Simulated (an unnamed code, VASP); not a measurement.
# Ge2P in VASP and in the unnamed code

```
Ge P
1.0
     3.51784    0.00000    0.00000
    -1.75892    3.04654    0.00000
     0.00000    0.00000   15.05024
Ge P
4 2
Direct
  0.00000 0.00000 0.35041
  0.00000 0.00000 0.14959
  0.00000 0.00000 0.85041
  0.00000 0.00000 0.64959
  0.66667 0.33333 0.25000
  0.33333 0.66667 0.75000
```

Change from the starting cell: species swapped into the TaS2 type (P6_3/mmc, No. 194).

Alike in both runs: functional PBE; k mesh 6 × 6 × 1; occupations gaussian, width 0.1 eV; no spin polarisation.

The unnamed code relaxed the structure, and its values are those at the end. VASP's run is a single point on that final structure, the one shown.

|  | VASP | unnamed code |
| --- | --- | --- |
| version | VASP 6.6.1 | unnamed code |
| potentials or method | VASP PAW PBE potentials, release 64 (Ge_d, P) | scalar-relativistic, plane waves, PAW |
| plane-wave cutoff (eV) | 520 | 420 |
| valence electrons in the cell | 66 | 66 |

```csv
,VASP,unnamed code,unnamed code less VASP
gap on the k mesh at the Fermi level (eV),none,none,-
pressure (GPa),0.0,0.0,+0.02
```

A gap of «none» marks a metal or a gap that the smearing closes.

The k mesh is coarse, so the values compare programs but aren't converged.

Time and hardware:

|  | VASP | unnamed code |
| --- | --- | --- |
| wall time | not given | 75 s |
| run on | 1 core | 1 thread |
| processor | Intel Xeon 8259CL | AMD EPYC (Zen 3) |
| launch command | `mpirun -np 1 vasp_std > vasp.out` | `dft run input.yaml --threads 1 --pin off --max-ram 2560MiB --backend cpu --events-out ev --progress --plain --runs-dir out` |

Each run was timed once on a host shared with other jobs, which can slow it. The unnamed code's time covers its whole relaxation, of 11 steps. The unnamed code was a development build. These times show the scale of the cost.
